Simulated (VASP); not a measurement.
# Sc3NbO2 (P6/mmm) in VASP: a series of runs, part 2 of 2

VASP 6.6.1.

### Step 4. Single point, PBE, collinear spin

This run uses another cell than the first one, of 15.65 Å³/atom.

Input file INCAR:

```
SYSTEM = Sc3NbO2
ALGO = Normal
EDIFF = 1E-6
ENCUT = 520
GGA = PE
ISIF = 2
ISMEAR = 0
ISPIN = 2
LASPH = .True.
LCHARG = .False.
LMAXMIX = 4
LORBIT = 11
LREAL = .False.
LWAVE = .False.
MAGMOM = 0.01 0.01 0.01 1.12 0.02 0.02
NBANDS = 42
NELM = 150
PREC = Accurate
SIGMA = 0.1
```

Input file KPOINTS:

```
k-points
0
Gamma
  6 6 4
  0 0 0
```

Input file POSCAR:

```
Sc3NbO2
1.0
    5.2260507700      0.0000000000      0.0000000000
   -2.6130253900      4.5258927300      0.0000000000
    0.0000000000      0.0000000000      3.9697746100
Sc Nb O
3 1 2
Direct
    0.5000000000      0.5000000000      0.5000000000
    0.5000000000      0.0000000000      0.5000000000
    0.0000000000      0.5000000000      0.5000000000
    0.0000000000      0.0000000000      0.0000000000
    0.6666666700      0.3333333300      0.0000000000
    0.3333333300      0.6666666700      0.0000000000
```

Potentials or basis: VASP PAW PBE potentials, release 64 (Sc_sv, Nb_sv, O).

Started as:

```
> cat potpaw_PBE.64/Sc_sv/POTCAR potpaw_PBE.64/Nb_sv/POTCAR potpaw_PBE.64/O/POTCAR > POTCAR
> mpirun -np 1 vasp_std > vasp.out
```

OUTCAR:

```text
SYSTEM = Sc3NbO2
   EDIFF = 1E-6
   ENCUT = 520
   GGA = PE
   ISIF = 2
   ISMEAR = 0
   ISPIN = 2
   LASPH = .True.
   LORBIT = 11
   LREAL = .False.
   NELM = 150
   PREC = Accurate

 ion  position               nearest neighbor table
   1  0.500  0.500  0.500-   5 2.49   6 2.49   5 2.49   6 2.49   3 2.61   3 2.61   2 2.61   2 2.61

   2  0.500  0.000  0.500-   5 2.49   6 2.49   5 2.49   6 2.49   3 2.61   3 2.61   1 2.61   1 2.61

   3  0.000  0.500  0.500-   5 2.49   6 2.49   5 2.49   6 2.49   2 2.61   2 2.61   1 2.61   1 2.61

   4  0.000  0.000  0.000-
   5  0.667  0.333  0.000-   3 2.49   3 2.49   2 2.49   2 2.49   1 2.49   1 2.49
   6  0.333  0.667  0.000-   3 2.49   3 2.49   2 2.49   2 2.49   1 2.49   1 2.49

  LATTYP: Found a hexagonal cell.
 ALAT       =     5.2260507700
 C/A-ratio  =     0.7596127142

  Lattice vectors:

 A1 = (   5.2260507700,   0.0000000000,   0.0000000000)
 A2 = (  -2.6130253900,   4.5258927300,   0.0000000000)
 A3 = (   0.0000000000,   0.0000000000,   3.9697746100)

Analysis of symmetry for initial positions (statically):
=====================================================================
 Subroutine PRICEL returns:
 Original cell was already a primitive cell.

 Routine SETGRP: Setting up the symmetry group for a
 hexagonal supercell.

 Subroutine GETGRP returns: Found 24 space group operations
 (whereof 24 operations were pure point group operations)
 out of a pool of 24 trial point group operations.

The static configuration has the point symmetry D_6h.

Analysis of symmetry for dynamics (positions and initial velocities):
=====================================================================
 Subroutine PRICEL returns:
 Original cell was already a primitive cell.

 Routine SETGRP: Setting up the symmetry group for a
 hexagonal supercell.

 Subroutine GETGRP returns: Found 24 space group operations
 (whereof 24 operations were pure point group operations)
 out of a pool of 24 trial point group operations.
[... 176 lines left out ...]

 k-point     1 :       0.0000    0.0000    0.0000
  band No.  band energies     occupation
      1     -48.9943      1.00000
      2     -42.9452      1.00000
      3     -42.5845      1.00000
      4     -42.5845      1.00000
      5     -25.1894      1.00000
      6     -25.1894      1.00000
[... 913 lines left out ...]
     40       9.4966      0.00000
     41       9.6015      0.00000
 Fermi energy:         6.4138560545

 spin component 2

 k-point     1 :       0.0000    0.0000    0.0000
  band No.  band energies     occupation
      1     -48.8045      1.00000
      2     -42.9621      1.00000
      3     -42.6008      1.00000
      4     -42.6008      1.00000
      5     -24.9265      1.00000
      6     -24.9265      1.00000
[... 913 lines left out ...]
     40       9.4759      0.00000
     41       9.6444      0.00000
 [bands above 41 left out]

------------------------ aborting loop because EDIFF is reached ----------------------------------------

  FORCE on cell =-STRESS in cart. coord.  units (eV):
  Direction    XX          YY          ZZ          XY          YZ          ZX
  --------------------------------------------------------------------------------------
  -------------------------------------------------------------------------------------
  Total        3.2134559      3.2134559    -18.6006815     -0.0000000      0.0000000     -0.0000000
  in kB       54.8326447     54.8326448   -317.3918044     -0.0000001      0.0000000     -0.0000000
  external PRESSURE =     -69.2421716 kB  Pullay stress =       0.0000000 kB

 VOLUME and BASIS-vectors are now :
 -----------------------------------------------------------------------------
  energy-cutoff  :      520.00
  volume of cell :       93.90
      direct lattice vectors                 reciprocal lattice vectors
     5.226050770  0.000000000  0.000000000     0.191349079  0.110475442  0.000000000
    -2.613025390  4.525892730  0.000000000     0.000000000  0.220950884  0.000000000
     0.000000000  0.000000000  3.969774610     0.000000000  0.000000000  0.251903470

 POSITION                                       TOTAL-FORCE (eV/Angst)
 -----------------------------------------------------------------------------------
      1.30651      2.26295      1.98489        -0.000000     -0.000000      0.000000
      2.61303      0.00000      1.98489        -0.000000     -0.000000      0.000000
     -1.30651      2.26295      1.98489        -0.000000     -0.000000      0.000000
      0.00000      0.00000      0.00000        -0.000000     -0.000000      0.000000
      2.61303      1.50863      0.00000         0.000000      0.000000      0.000000
     -0.00000      3.01726      0.00000        -0.000000     -0.000000      0.000000
 -----------------------------------------------------------------------------------
    total drift:                               -0.000000     -0.000000     -0.000000

  FREE ENERGIE OF THE ION-ELECTRON SYSTEM (eV)
  ---------------------------------------------------
  free  energy   TOTEN  =       -42.0939605662 eV

  energy  without entropy=      -42.0550894897  energy(sigma->0) =      -42.07452503

 total charge

# of ion       s       p       d       tot
------------------------------------------
    1        2.251   6.101   1.355   9.707
    2        2.251   6.101   1.355   9.707
    3        2.251   6.101   1.355   9.707
    4        2.127   5.923   2.482  10.533
    5        1.564   3.310   0.000   4.874
    6        1.564   3.310   0.000   4.874
--------------------------------------------------
tot         12.008  30.847   6.547  49.402

 magnetization (x)

# of ion       s       p       d       tot
------------------------------------------
    1       -0.001   0.000  -0.021  -0.022
    2       -0.001   0.000  -0.021  -0.022
    3       -0.001   0.000  -0.021  -0.022
    4        0.004   0.002   0.273   0.279
    5        0.003  -0.002   0.000   0.001
    6        0.003  -0.002   0.000   0.001
--------------------------------------------------
tot          0.005  -0.001   0.210   0.214
```

stdout:

```text
POSCAR found type information on POSCAR ScNbO
 POSCAR found :  3 types and       6 ions
 scaLAPACK will be used
 LDA part: xc-table for (Slater+PW92), standard interpolation
 POSCAR, INCAR and KPOINTS ok, starting setup
 FFT: planning ... GRIDC
 FFT: planning ... GRID_SOFT
 FFT: planning ... GRID
 WAVECAR not read
 entering main loop
```

Wall time 4.7 min (1 thread of Intel Xeon 8481C, shared host); peak memory 0.33 GiB.

Results:

| Property | Result |
| --- | --- |
| Free energy | -42.0940 eV |
| Pressure | -6.9 GPa |
| Net moment | 0.32 μB per cell |
| Site moments | Sc -0.02; Nb +0.28; O +0.00 μB |
| Valence electrons inside the program's atomic spheres | Sc 9.71; Nb 10.53; O 4.87 |

Caveat: the k points lie up to 0.40 Å⁻¹ apart; a moment this small can come from the mesh or the smearing.

### Step 5. Summary

| spin | cell | k mesh | gap on the mesh (eV) | pressure (GPa) | moment (μB) |
| --- | --- | --- | --- | --- | --- |
| off | a = 6.107, b = 6.107, c = 2.767 Å, angles 90.0, 90.0, 120.0°, 6 atoms | 6 × 6 × 14 | none | 0.4 | - |
| collinear, zero start | a = 6.103, b = 6.103, c = 2.755 Å, angles 90.0, 90.0, 120.0°, 6 atoms | 6 × 6 × 4 | none | 0.7 | 0.00 |
| collinear | a = 5.226, b = 5.226, c = 3.970 Å, angles 90.0, 90.0, 120.0°, 6 atoms | 6 × 6 × 4 | none | -6.9 | 0.32 |

Alike in all rows: task single point; level PBE; potentials or basis VASP PAW PBE potentials, release 64 (Sc_sv, Nb_sv, O); cutoff (eV) 520; smearing gaussian 0.1 eV.

Caveats: some runs use coarse meshes; a moment this small can come from the mesh or the smearing (at least some runs).

Absolute energies hang on the potentials; compare differences alone.
